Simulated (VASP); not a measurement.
Input of a VASP 6.6.1 run:

Contents of INCAR:

```
PREC = Accurate
ENCUT = 400
EDIFF = 1E-6
ISMEAR = 0
SIGMA = 0.05
LREAL = F
LASPH = T
NELM = 120
ALGO = Normal
ISIF = 2
LWAVE = F
LCHARG = F
LDIPOL = T
IDIPOL = 3
DIPOL = 0.5 0.5 0.382
GGA = PE
IVDW = 12
NBANDS = 26
GGA_COMPAT = F
NELMDL = -8
```

Contents of KPOINTS:

```
Automatic mesh
0
Gamma
  6 6 1
```

POSCAR

```
InAs
1.0
    4.3353545871      0.0000000000      0.0000000000
   -2.1676772936      3.7545272069      0.0000000000
    0.0000000000      0.0000000000     18.8390631830
In As
2 2
Direct
    0.3333333333      0.6666666667      0.2744049182
    0.6666666667      1.3333333333      0.5249232983
    0.6666666667      0.3333333333      0.2388653807
    1.0000000000      1.0000000000      0.4893837609
```

Potentials or basis: VASP PAW PBE potentials, release 64 (In_d, As).

Launch:

```sh
$ cat potpaw_PBE.64/In_d/POTCAR potpaw_PBE.64/As/POTCAR > POTCAR
$ mpirun -np 1 vasp_std > vasp.out
```

(1) Estimate the dispersion energy per atom.

(2) Predict the largest force.

(3) Predict the band gap on the k mesh.

Results:

(1) -0.175 eV.

(2) 0.124 eV/Å.

(3) 0.13 eV.

Caveat: the cell differs from its parent crystal (layers slid over each other); semilocal functionals underestimate gaps, and a narrow one can read as zero; spin-orbit coupling is left out, which moves the levels of the heavy elements.

The PBE+D3(BJ) single point behind this (4 atoms in its input) took 46 s on one MPI rank of Intel Xeon 8481C. The host was shared, so the time is rough.
